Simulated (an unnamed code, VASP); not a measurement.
# One calculation of Sn2Sb, two programs

```xyz
3
Lattice="5.3239 0.0000 0.0000 -2.6619 4.6106 0.0000 0.0000 0.0000 3.3844" Properties=species:S:1:pos:R:3 pbc="T T T"
Sn    0.0000    3.0738    1.6922
Sn    2.6619    1.5369    1.6922
Sb    0.0000    0.0000    0.0000
```

Alike in both runs: functional PBE; k mesh 6 × 6 × 6; occupations gaussian, width 0.1 eV; no spin polarisation.

The unnamed code relaxed the structure, and its values are those at the end. VASP's run is a single point on that final structure, the one shown.

|  | VASP | unnamed code |
| --- | --- | --- |
| version | VASP 6.6.1 | unnamed code |
| potentials or method | VASP PAW PBE potentials, release 64 (Sn_d, Sb) | scalar-relativistic, plane waves, PAW |
| plane-wave cutoff (eV) | 520 | 420 |
| valence electrons in the cell | 33 | 43 |

|  | VASP | unnamed code | unnamed code less VASP |
| --- | --- | --- | --- |
| gap on the k mesh at the Fermi level (eV) | none | none | - |
| pressure (GPa) | -0.1 | 0.0 | +0.07 |

A gap of «none» marks a metal or a gap that the smearing closes. VASP's potentials hold 33 valence electrons a cell and the unnamed code's 43, so a difference there can come from the potentials and not from the codes.

Spin-orbit coupling is off throughout.

Cost of the runs:

|  | unnamed code | VASP |
| --- | --- | --- |
| wall time | 11 s | not given |
| run on | 1 thread | 1 core |
| processor | Arm Neoverse V1 | virtual AMD Turin |
| launch command | `dft run input.yaml --threads 1 --pin off --max-ram 2560MiB --backend cpu --events-out ev --progress --plain --runs-dir out` | `mpirun -np 1 vasp_std > vasp.out` |

Each time is that of a single run on a shared host, so it is rough. The unnamed code's time covers its whole relaxation, of 3 steps. The unnamed code was a development build.
